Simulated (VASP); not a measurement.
Write the native input for VASP 6.6.1 that does the following.

```yaml
Task: relaxation of cell and atoms
Functional: PBE
Potentials_or_basis: VASP PAW PBE potentials, release 64 (Cd, H)
Cutoff: 600 eV
k_mesh: 4 × 4 × 4
Occupations: gaussian, width 0.02 eV
Spin: no spin polarisation
Dipole_correction: no
Further_INCAR_settings: ALGO = Normal; EDIFF = 1e-07; IBRION = 2; EDIFFG = -0.01; NSW = 100; ISIF = 3
```

The structure of CdH6 lies in POSCAR:

```
CdH6
1.0
    5.9541879076      0.0000000000      0.0000000000
    0.0000000000      5.9541879076      0.0000000000
    0.0000000000      0.0000000000      5.9541879076
Cd H
1 6
Direct
    0.0000000000      0.0000000000      0.0000000000
    0.9369926700      0.5000000000      0.5000000000
    0.0630073300      0.5000000000      0.5000000000
    0.5000000000      0.5000000000      0.9369926700
    0.5000000000      0.5000000000      0.0630073300
    0.5000000000      0.0630073300      0.5000000000
    0.5000000000      0.9369926700      0.5000000000
```

The cell was generated, and may not be a known phase.

These files were run (other wordings do the same):

INCAR

```
SYSTEM = CdH6
PREC = Accurate
ENCUT = 600
EDIFF = 1E-7
ISMEAR = 0
SIGMA = 0.02
LREAL = .False.
LASPH = .True.
NELM = 60
ALGO = Normal
ISIF = 3
LWAVE = .False.
LCHARG = .False.
GGA = PE
IBRION = 2
NSW = 100
EDIFFG = -0.01
```

KPOINTS

```
regular mesh
0
Gamma
  4 4 4
  0 0 0
```

Potentials or basis: VASP PAW PBE potentials, release 64 (Cd, H).

Launch:

```sh
$ cat potpaw_PBE.64/Cd/POTCAR potpaw_PBE.64/H/POTCAR > POTCAR
$ mpirun -np 1 vasp_std > vasp.out
```

Results of the run:

```
Relaxed volume                        : 30.15 Å³/atom
Relaxed cell                          : a = 5.954 Å, b = 5.954 Å, c = 5.954 Å, α = 90.00°, β = 90.00°, γ = 90.00°
Space group after relaxing (to 0.1 Å) : Pm-3m (No. 221)
Energy gained by relaxing             : 0.0 meV/atom
Ionic steps                           : 3
Pressure after relaxing               : 0.0 GPa
Band gap on the k mesh                : 3.76 eV
```

It took 85 s on 1 thread of Oxide Virtual Turin-like Processor (shared host), peak memory 0.3 GiB.
